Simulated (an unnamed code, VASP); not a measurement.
## Two plane-wave programs on NaH

```
Na H
1.0
     3.03653   -0.46716   -0.46716
    -0.46716    3.03653   -0.46716
    -0.46716   -0.46716    3.03653
Na H
1 1
Cartesian
  0.0000 0.0000 0.0000
  1.0511 1.0511 1.0511
```

Alike in both runs: task single point; functional LDA; k mesh 12 × 12 × 12; occupations gaussian, width 0.05 eV; no spin polarisation.

|  | VASP | unnamed code |
| --- | --- | --- |
| version | VASP 6.6.1 | unnamed code |
| potentials or method | VASP PAW LDA potentials, release 64 (Na_pv, H) | scalar-relativistic, plane waves, PAW |
| plane-wave cutoff (eV) | 520 | 420 |
| valence electrons in the cell | 8 | 10 |

VASP gave:

```
gap on the k mesh at the Fermi level (eV)                     : 2.15
least direct gap on the mesh (eV)                             : 4.20
pressure (GPa)                                                : 7.1
traceless stress, the component that is largest in VASP (GPa) : 7.81
```

Task: What did the unnamed code give for the same quantities?

Result: gap on the k mesh at the Fermi level (eV): 2.17; least direct gap on the mesh (eV): 4.21; pressure (GPa): 7.2; traceless stress, the component that is largest in VASP (GPa): 7.73.

LDA's correlation is that of Perdew and Zunger in VASP and of Perdew and Wang (1992) in the unnamed code. VASP's potentials hold 8 valence electrons a cell and the unnamed code's 10, so a difference there can come from the potentials and not from the codes.

How long it took:

- unnamed code: 2.5 s of wall time on 1 thread (processor not recorded), started by `dft run input.yaml --threads 1 --pin off --max-ram 1228MiB --backend cpu --events-out ev --progress --plain --runs-dir out`.

Each run was timed once on a host shared with other jobs, which can slow it. A run may also have computed things that aren't shown. The unnamed code was a development build. These times show the scale of the cost.
